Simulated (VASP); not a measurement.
A run of VASP 6.6.1 is set up as follows.

INCAR

```
SYSTEM = Al2Ni3
PREC = Accurate
ENCUT = 600
EDIFF = 1E-6
ISMEAR = -1
SIGMA = 0.15
LREAL = .FALSE.
LASPH = .TRUE.
NELM = 120
ALGO = Normal
ISIF = 2
LWAVE = .FALSE.
LCHARG = .FALSE.
GGA = PE
NBANDS = 26
GGA_COMPAT = .FALSE.
```

KPOINTS

```
Automatic mesh
0
G
  20 20 20
  0 0 0
```

Contents of POSCAR:

```
Al2Ni3
1.0
   -1.4545825306      1.4545825306      7.0108836577
    1.4545825306     -1.4545825306      7.0108836577
    1.4545825306      1.4545825306     -7.0108836577
Al Ni
2 3
Direct
    0.8956303753      0.8956303753      0.0000000000
    0.1043696247      0.1043696247      0.0000000000
    0.5000000000      0.5000000000      0.0000000000
    0.6976454806      0.6976454806      0.0000000000
    0.3023545194      0.3023545194      0.0000000000
```

Potentials or basis: VASP PAW PBE potentials, release 64 (Al, Ni).

The run is started by

```console
$ cat potpaw_PBE.64/Al/POTCAR potpaw_PBE.64/Ni/POTCAR > POTCAR
$ mpirun -np 1 vasp_std > vasp.out
```

Task: What does it give for the largest force?

Result: 0.014 eV/Å.

Task: Estimate the band gap on the k mesh.

Result: Zero (bands 18 and 19 overlap by 1.49 eV).

Forces in eV/Å, atoms in the order of the input:
```
Al   0.000  0.000  0.001
Al   0.000  0.000 -0.001
Ni   0.000  0.000  0.000
Ni   0.000  0.000  0.014
Ni   0.000  0.000 -0.014
```

Spin polarisation is off, so any magnetic state and its effect on volume and gap are missing.

Timing: the PBE single point behind this (5 atoms in its input) took 68 min (wall time) on one MPI rank of Intel Xeon Platinum 8488C (Sapphire Rapids). The host was shared with other jobs.
